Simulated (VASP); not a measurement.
Wanted: the native input for a VASP 6.6.1 run.

```
Task                   : relaxation of cell and atoms
Functional             : PBE
Potentials or basis    : VASP PAW PBE potentials, release 64 (N_h)
Cutoff                 : 1330 eV
k mesh                 : 6 × 6 × 4
Occupations            : gaussian, width 0.02 eV
Spin                   : no spin polarisation
Dipole correction      : no
Further INCAR settings : ALGO = Normal; EDIFF = 1e-07; IBRION = 2; EDIFFG = -0.01; NSW = 100; ISIF = 3
```

The structure of N lies in POSCAR:

```
N
1.0
    4.4298367306      0.0000000000      0.0000000000
    0.0000000000      4.4298367306      0.0000000000
    0.0000000000      0.0000000000      5.7498034469
N
4
Direct
    0.9120522531      0.9120522531      0.0000000000
    0.5879477469      0.4120522531      0.5000000000
    0.0879477469      0.0879477469      0.0000000000
    0.4120522531      0.5879477469      0.5000000000
```

One way to write it, as run:

INCAR

```
SYSTEM = N
  PREC = Accurate
  ENCUT = 1330
  EDIFF = 1E-7
  ISMEAR = 0
  SIGMA = 0.02
  LREAL = .FALSE.
  LASPH = .TRUE.
  NELM = 120
  ALGO = Normal
  ISIF = 3
  LWAVE = .FALSE.
  LCHARG = .FALSE.
  GGA = PE
  IBRION = 2
  NSW = 100
  EDIFFG = -0.01
  GGA_COMPAT = .FALSE.
  NELMIN = 4
```

KPOINTS

```
regular mesh
0
G
  6 6 4
  0 0 0
```

Potentials or basis: VASP PAW PBE potentials, release 64 (N_h).

The run is started by

```sh
$ cat potpaw_PBE.64/N_h/POTCAR > POTCAR
$ mpirun -np 1 vasp_std > vasp.out
```

Results of the run:

```yaml
Relaxed_volume: 27.81 Å³/atom
Relaxed_cell: a = 4.410 Å, b = 4.410 Å, c = 5.719 Å, α = 90.00°, β = 90.00°, γ = 90.00°
Space_group_after_relaxing_to_0.1_Å: P4_2/mnm (No. 136)
Energy_gained_by_relaxing: 0.2 meV/atom
Ionic_steps: 6
Pressure_after_relaxing: 0.0 GPa
Largest_force_after_relaxing: 0.008 eV/Å
Band_gap_on_the_k_mesh: 7.36 eV (least direct gap 7.46 eV)
```

Caveat: this functional lacks dispersion, which holds the molecules together, so the pressure and a relaxed volume are unreliable; this functional lacks dispersion, which binds layers or chains, so the pressure and a relaxed spacing across them are unreliable.

Wall time 5.8 min on 1 thread of AMD EPYC 9R45 96-Core Processor (Zen 5) (shared host), peak memory 0.53 GiB.
